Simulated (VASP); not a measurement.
# InAs (F-43m) in VASP: further runs

InAs is run at these levels: r2SCAN; tasks: single point.

Program: VASP 6.6.1. These are calculated values, not measurements. Logs are shortened: lines on timing, memory, paths and dates and some standing lists are left out, and cuts for length are marked.

## (1) The cell of the first run

It takes space group F-43m (No. 216, cubic). The conventional cell has a = 6.014 Å, b = 6.014 Å, c = 6.014 Å, α = 90.00°, β = 90.00°, γ = 90.00°. Within 3.4 Å of In (site symmetry -43m) lie 4 As at 2.60 Å. As (site symmetry -43m) has 4 In at 2.60 Å within 3.4 Å.

## (2) Single point, r2SCAN

File POSCAR:

```
InAs
1.0
    0.0000000000      3.0070576838      3.0070576838
    3.0070576838      0.0000000000      3.0070576838
    3.0070576838      3.0070576838      0.0000000000
In As
1 1
Direct
    0.0000000000      0.0000000000      0.0000000000
    0.2500000000      0.2500000000      0.2500000000
```

File INCAR.step1:

```
SYSTEM = InAs
PREC = Accurate
ENCUT = 550
ISMEAR = 0
SIGMA = 0.02
LREAL = .FALSE.
LASPH = .TRUE.
NELM = 120
NBANDS = 16
GGA = PE
ALGO = Normal
EDIFF = 1E-5
LWAVE = .TRUE.
LCHARG = .FALSE.
GGA_COMPAT = .FALSE.
```

File INCAR.step2:

```
SYSTEM = InAs
PREC = Accurate
ENCUT = 550
EDIFF = 1E-6
ISMEAR = 0
SIGMA = 0.02
LREAL = .FALSE.
LASPH = .TRUE.
NELM = 120
ALGO = Normal
ISIF = 2
LWAVE = .FALSE.
LCHARG = .FALSE.
METAGGA = R2SCAN
LMIXTAU = .TRUE.
NBANDS = 16
ISTART = 1
GGA_COMPAT = .FALSE.
```

File KPOINTS:

```
Automatic mesh
0
G
  10 10 10
  0 0 0
```

Potentials or basis: VASP PAW PBE potentials, release 64 (In_d, As).

On the command line:

```sh
cat potpaw_PBE.64/In_d/POTCAR potpaw_PBE.64/As/POTCAR > POTCAR
cp INCAR.step1 INCAR
mpirun -np 1 vasp_std > vasp.out
cp INCAR.step2 INCAR
mpirun -np 1 vasp_std > vasp.out
```

OUTCAR:

```text
SYSTEM = InAs
   PREC = Accurate
   ENCUT = 550
   EDIFF = 1E-6
   ISMEAR = 0
   LREAL = .FALSE.
   LASPH = .TRUE.
   NELM = 120
   ISIF = 2
   METAGGA = R2SCAN
   ISTART = 1

 ion  position               nearest neighbor table
   1  0.000  0.000  0.000-   2 2.60   2 2.60   2 2.60   2 2.60
   2  0.250  0.250  0.250-   1 2.60   1 2.60   1 2.60   1 2.60

  LATTYP: Found a face centered cubic cell.
 ALAT       =     6.0141153676

  Lattice vectors:

 A1 = (   0.0000000000,   3.0070576838,   3.0070576838)
 A2 = (   3.0070576838,   0.0000000000,   3.0070576838)
 A3 = (   3.0070576838,   3.0070576838,   0.0000000000)

Analysis of symmetry for initial positions (statically):
=====================================================================
 Subroutine PRICEL returns:
 Original cell was already a primitive cell.

 Routine SETGRP: Setting up the symmetry group for a
 face centered cubic supercell.

 Subroutine GETGRP returns: Found 24 space group operations
 (whereof 24 operations were pure point group operations)
 out of a pool of 48 trial point group operations.

The static configuration has the point symmetry T_d .

Analysis of symmetry for dynamics (positions and initial velocities):
=====================================================================
 Subroutine PRICEL returns:
 Original cell was already a primitive cell.

 Routine SETGRP: Setting up the symmetry group for a
 face centered cubic supercell.

 Subroutine GETGRP returns: Found 24 space group operations
 (whereof 24 operations were pure point group operations)
 out of a pool of 48 trial point group operations.

The dynamic configuration has the point symmetry T_d .

 Subroutine INISYM returns: Found 24 space group operations
 (whereof 24 operations are pure point group operations),
 and found     1 'primitive' translations

----------------------------------------------------------------------------------------

                                     Primitive cell

  volume of cell :      54.3820

  direct lattice vectors                    reciprocal lattice vectors
     0.000000000  3.007057684  3.007057684    -0.166275493  0.166275493  0.166275493
     3.007057684  0.000000000  3.007057684     0.166275493 -0.166275493  0.166275493
     3.007057684  3.007057684  0.000000000     0.166275493  0.166275493 -0.166275493

  length of vectors
     4.252621759  4.252621759  4.252621759     0.287997603  0.287997603  0.287997603

  position of ions in fractional coordinates (direct lattice)
     0.000000000  0.000000000  0.000000000
     0.250000000  0.250000000  0.250000000

  ion indices of the primitive-cell ions
   primitive index   ion index
                 1           1
                 2           2

----------------------------------------------------------------------------------------

 KPOINTS: Automatic mesh

Automatic generation of k-mesh.
 Grid dimensions read from file:
 generate k-points for:   10   10   10

 Generating k-lattice:

  Cartesian coordinates                     Fractional coordinates (reciprocal lattice)
    -0.016627549  0.016627549  0.016627549     0.100000000  0.000000000  0.000000000
     0.016627549 -0.016627549  0.016627549     0.000000000  0.100000000  0.000000000
     0.016627549  0.016627549 -0.016627549     0.000000000  0.000000000  0.100000000

  Length of vectors
     0.028799760  0.028799760  0.028799760

  Shift w.r.t. Gamma in fractional coordinates (k-lattice)
     0.000000000  0.000000000  0.000000000

 Subroutine IBZKPT returns following result:
 ===========================================

 Found     47 irreducible k-points:

 Following reciprocal coordinates:
            Coordinates               Weight
  0.000000  0.000000  0.000000      1.000000
  0.100000  0.000000  0.000000      8.000000
  0.200000  0.000000  0.000000      8.000000
  0.300000  0.000000  0.000000      8.000000
  0.400000  0.000000  0.000000      8.000000
  0.500000  0.000000  0.000000      4.000000
[... 16 lines left out ...]
  0.300000  0.300000  0.000000      6.000000
  0.400000  0.300000  0.000000     24.000000
 [... further k-points ...]
   k-points           NKPTS =     47   k-points in BZ     NKDIM =     47   number of bands    NBANDS=     16
   number of dos      NEDOS =    301   number of ions     NIONS =      2
   total plane-waves  NPLWV =  46656
   dimension x,y,z NGX =    36 NGY =   36 NGZ =   36
   dimension x,y,z NGXF=    72 NGYF=   72 NGZF=   72
   ions per type =               1   1
   NGX,Y,Z   is equivalent  to a cutoff of  14.07, 14.07, 14.07 a.u.
   NGXF,Y,Z  is equivalent  to a cutoff of  28.15, 28.15, 28.15 a.u.
 SYSTEM =  InAs
   PREC   = accura    normal or accurate (medium, high low for compatibility)
   ISTART =      1    job   : 0-new  1-cont  2-samecut
   ICHARG =      0    charge: 1-file 2-atom 10-const
   ISPIN  =      1    spin polarized calculation?
   LNONCOLLINEAR =      F non collinear calculations
   LSORBIT =      F    spin-orbit coupling
   LASPH  =      T    aspherical Exc in radial PAW
   ENCUT  =  550.0 eV  40.42 Ry    6.36 a.u.   8.13  8.13  8.13*2*pi/ulx,y,z
   NELM   =    120;   NELMIN=  2; NELMDL=  0     # of ELM steps
   EDIFF  = 0.1E-05   stopping-criterion for ELM
   LREAL  =      F    real-space projection
   EDIFFG = 0.1E-04   stopping-criterion for IOM
   NSW    =      0    number of steps for IOM
   IBRION =     -1    ionic relax: 0-MD 1-quasi-New 2-CG
   NFREE  =      0    steps in history (QN), initial steepest desc. (CG)
   ISIF   =      2    stress and relaxation
   ISYM   =      2    0-nonsym 1-usesym 2-fastsym
   POTIM  = 0.5000    time-step for ionic-motion
   TEBEG  =    0.0;   TEEND  =   0.0 temperature during run
   PSTRESS=    0.0 pullay stress
   NELECT =      18.0000    total number of electrons
   NUPDOWN=      -1.0000    fix difference up-down
   EMIN   =  10.00;   EMAX   =-10.00  energy-range for DOS
   EFERMI =   0.00;   METHOD = LEGACY
   ISMEAR =     0;   SIGMA  =   0.02  broadening in eV -4-tet -1-fermi 0-gaus
   EFERMI_NEDOS =   21; number of points for ismear=-14 and -15
   IALGO  =     38    algorithm
   IMIX   =      4    mixing-type and parameters
     AMIX     =   0.40;   BMIX     =  1.00
     AMIX_MAG =   1.60;   BMIX_MAG =  1.00
  volume/ion in A,a.u.               =      27.19       183.49
  Fermi-wavevector in a.u.,A,eV,Ry     =   1.132437  2.139995 17.448284  1.282413
  Thomas-Fermi vector in A             =   2.269138
   LORBIT       =      0    0 simple, 1 ext, 2 COOP (PROOUT), +10 PAW based schemes
   METAGGA = R2SCAN    functional components
   LHFCALC =     F    Hartree Fock is set to
   AEXX    =    0.0000 exact exchange contribution
   IVDW    =     0    specifies the selected vdW correction
   LEPSILON=     F    determine dielectric tensor
   LRPA    =     F    only Hartree local field effects (RPA)
 non-spin polarized calculation
 Gauss-broadening in eV      SIGMA  =   0.02
  energy-cutoff  :      550.00
  volume of cell :       54.38
 maximum number of plane-waves:      1639
 NGX is ok and might be reduce to    36

 number of electron      18.0000002 magnetization

 Free energy of the ion-electron system (eV)
  ---------------------------------------------------
  ext. energy  EPLUGINS =         0.00000000
  ---------------------------------------------------
  free energy    TOTEN  =       -38.03754248 eV

  energy without entropy =      -38.03754248  energy(sigma->0) =      -38.03754248

 E-fermi :   4.5406     XC(G=0):  -9.7334

 val. band max:        4.4411563247   @ k =   0.0000   0.0000   0.0000
 cond. band min:       4.7821311240   @ k =   0.0000   0.0000   0.0000
 fundamental gap:      0.3409747993
 Fermi energy:         4.5406253420

 k-point     1 :       0.0000    0.0000    0.0000
  band No.  band energies     occupation
      1     -10.4407      2.00000
      2     -10.4407      2.00000
      3     -10.4407      2.00000
      4     -10.2850      2.00000
      5     -10.2850      2.00000
      6      -7.9702      2.00000
[... 8 lines left out ...]
     15      14.6590      0.00000
     16      14.6590      0.00000

 k-point     2 :       0.1000    0.0000    0.0000
  band No.  band energies     occupation
      1     -10.4567      2.00000
      2     -10.4362      2.00000
      3     -10.4362      2.00000
      4     -10.2851      2.00000
      5     -10.2851      2.00000
      6      -7.8566      2.00000
[... 8 lines left out ...]
     15      13.9422      0.00000
     16      13.9422      0.00000

 k-point     3 :       0.2000    0.0000    0.0000
  band No.  band energies     occupation
      1     -10.4960      2.00000
      2     -10.4253      2.00000
      3     -10.4253      2.00000
      4     -10.2846      2.00000
      5     -10.2846      2.00000
      6      -7.5351      2.00000
[... 8 lines left out ...]
     15      13.4684      0.00000
     16      13.5938      0.00000

 k-point     4 :       0.3000    0.0000    0.0000
  band No.  band energies     occupation
      1     -10.5405      2.00000
      2     -10.4136      2.00000
      3     -10.4136      2.00000
      4     -10.2822      2.00000
      5     -10.2822      2.00000
      6      -7.0676      2.00000
[... 8 lines left out ...]
     15      13.7950      0.00000
     16      13.7950      0.00000

 k-point     5 :       0.4000    0.0000    0.0000
  band No.  band energies     occupation
      1     -10.5739      2.00000
      2     -10.4057      2.00000
      3     -10.4057      2.00000
      4     -10.2785      2.00000
      5     -10.2785      2.00000
      6      -6.5919      2.00000
[... 8 lines left out ...]
     15      14.8650      0.00000
     16      14.8650      0.00000

 k-point     6 :       0.5000    0.0000    0.0000
  band No.  band energies     occupation
      1     -10.5861      2.00000
      2     -10.4031      2.00000
      3     -10.4031      2.00000
      4     -10.2766      2.00000
      5     -10.2766      2.00000
      6      -6.3704      2.00000
[... 8 lines left out ...]
     15      15.8972      0.00000
     16      15.8972      0.00000

 k-point     7 :       0.1000    0.1000    0.0000
  band No.  band energies     occupation
      1     -10.4665      2.00000
      2     -10.4321      2.00000
      3     -10.4321      2.00000
      4     -10.2882      2.00000
      5     -10.2825      2.00000
      6      -7.8191      2.00000
[... 8 lines left out ...]
     15      13.4759      0.00000
     16      14.7722      0.00000

 k-point     8 :       0.2000    0.1000    0.0000
  band No.  band energies     occupation
      1     -10.4985      2.00000
      2     -10.4231      2.00000
      3     -10.4210      2.00000
      4     -10.2910      2.00000
      5     -10.2801      2.00000
      6      -7.5673      2.00000
[... 8 lines left out ...]
     15      14.3292      0.00000
     16      14.4140      0.00000

 k-point     9 :       0.3000    0.1000    0.0000
  band No.  band energies     occupation
      1     -10.5383      2.00000
      2     -10.4130      2.00000
      3     -10.4087      2.00000
      4     -10.2912      2.00000
      5     -10.2775      2.00000
      6      -7.1462      2.00000
[... 8 lines left out ...]
     15      14.2140      0.00000
     16      14.4992      0.00000
[... 172 lines left out ...]
 k-point    19 :       0.5000    0.2000    0.0000
  band No.  band energies     occupation
      1     -10.6024      2.00000
      2     -10.3904      2.00000
      3     -10.3821      2.00000
      4     -10.2952      2.00000
      5     -10.2725      2.00000
      6      -6.2083      2.00000
[... 8 lines left out ...]
     15      15.9711      0.00000
     16      16.0480      0.00000

 k-point    20 :      -0.4000    0.2000    0.0000
  band No.  band energies     occupation
      1     -10.6010      2.00000
      2     -10.3922      2.00000
      3     -10.3849      2.00000
      4     -10.2876      2.00000
      5     -10.2787      2.00000
      6      -6.1474      2.00000
[... 8 lines left out ...]
     15      14.5138      0.00000
     16      15.6701      0.00000

 k-point    21 :      -0.3000    0.2000    0.0000
  band No.  band energies     occupation
      1     -10.5837      2.00000
      2     -10.3960      2.00000
      3     -10.3939      2.00000
      4     -10.2859      2.00000
      5     -10.2821      2.00000
      6      -6.4575      2.00000
[... 8 lines left out ...]
     15      14.7802      0.00000
     16      16.1704      0.00000

 k-point    22 :      -0.2000    0.2000    0.0000
  band No.  band energies     occupation
      1     -10.5547      2.00000
      2     -10.4074      2.00000
      3     -10.4029      2.00000
      4     -10.2895      2.00000
      5     -10.2799      2.00000
      6      -6.9094      2.00000
[... 8 lines left out ...]
     15      14.9769      0.00000
     16      15.7968      0.00000

 k-point    23 :       0.3000    0.3000    0.0000
  band No.  band energies     occupation
      1     -10.5902      2.00000
      2     -10.3803      2.00000
      3     -10.3803      2.00000
      4     -10.3117      2.00000
      5     -10.2679      2.00000
      6      -6.7686      2.00000
[... 8 lines left out ...]
     15      15.6267      0.00000
     16      17.1480      0.00000

 k-point    24 :       0.4000    0.3000    0.0000
  band No.  band energies     occupation
      1     -10.6137      2.00000
      2     -10.3714      2.00000
      3     -10.3689      2.00000
      4     -10.3150      2.00000
      5     -10.2654      2.00000
      6      -6.3888      2.00000
[... 8 lines left out ...]
     15      16.1496      0.00000
     16      17.3067      0.00000

 [... further k-points ...]

------------------------ aborting loop because EDIFF is reached ----------------------------------------

  FORCE on cell =-STRESS in cart. coord.  units (eV):
  Direction    XX          YY          ZZ          XY          YZ          ZX
  --------------------------------------------------------------------------------------
  -------------------------------------------------------------------------------------
  Total        1.0258144      1.0258144      1.0258144      0.0000000      0.0000000      0.0000000
  in kB       30.2220633     30.2220633     30.2220633      0.0000000      0.0000000      0.0000000
  external PRESSURE =      30.2220633 kB  Pullay stress =       0.0000000 kB

 VOLUME and BASIS-vectors are now :
 -----------------------------------------------------------------------------
  energy-cutoff  :      550.00
  volume of cell :       54.38
      direct lattice vectors                 reciprocal lattice vectors
     0.000000000  3.007057684  3.007057684    -0.166275493  0.166275493  0.166275493
     3.007057684  0.000000000  3.007057684     0.166275493 -0.166275493  0.166275493
     3.007057684  3.007057684  0.000000000     0.166275493  0.166275493 -0.166275493

 POSITION                                       TOTAL-FORCE (eV/Angst)
 -----------------------------------------------------------------------------------
      0.00000      0.00000      0.00000         0.000000      0.000000      0.000000
      1.50353      1.50353      1.50353        -0.000000     -0.000000     -0.000000
 -----------------------------------------------------------------------------------
    total drift:                                0.000000      0.000000      0.000000

  FREE ENERGIE OF THE ION-ELECTRON SYSTEM (eV)
  ---------------------------------------------------
  free  energy   TOTEN  =       -38.0375424794 eV

  energy  without entropy=      -38.0375424794  energy(sigma->0) =      -38.03754248
```

It took 2.9 min on 1 thread of Intel Xeon (Emerald Rapids), shared host; peak memory 0.24 GiB.

Results:

```yaml
Free_energy: -38.0375 eV
Pressure: 3.0 GPa
Band_gap_on_the_k_mesh: 0.34 eV
```

Caveat: the cell stands under pressure; semilocal functionals underestimate gaps, and a narrow one can read as zero; the PAW data sets were made with another functional, which shifts forces and pressure a little; spin-orbit coupling is left out, which moves the levels of the heavy elements.

(Part 1 of 2 ends here.)
